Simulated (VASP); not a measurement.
Crystal: BaTe.

```
Ba Te
1.0
     4.24482    0.00000    0.00000
     0.00000    4.24482    0.00000
     0.00000    0.00000    4.24482
Ba Te
1 1
Direct
  0.00000 0.00000 0.00000
  0.50000 0.50000 0.50000
```

Program: VASP 6.6.1. Alike in all runs: task single point; potentials or basis VASP PAW PBE potentials, release 64 (Ba_sv, Te); no spin polarisation; cell as given; k mesh 4 × 4 × 4; cutoff (eV) 520; smearing gaussian 0.01 eV.

Order these runs on this cell by their band gap on the k mesh, lowest first.
A. level PBE
B. level r2SCAN
C. level PBE0; grid for exact exchange (PRECFOCK) Normal; share of exact exchange 0.25

A (0.74 eV), B (1.09 eV), C (2.12 eV).

Caveats: the structure was generated, so it needn't be the stable form of BaTe; spin-orbit coupling is left out, which moves the levels of the heavy elements; semilocal functionals underestimate gaps, and a narrow one can read as zero (at least some runs).

A k mesh can miss the band edges.

Timing: 3 timed runs behind this (inputs of 2 atoms) took 10 s to 7 min of wall time each, on one MPI rank of Intel Xeon Platinum 8259CL (Skylake/Cascade Lake). The hosts were shared with other jobs, which can slow a run.
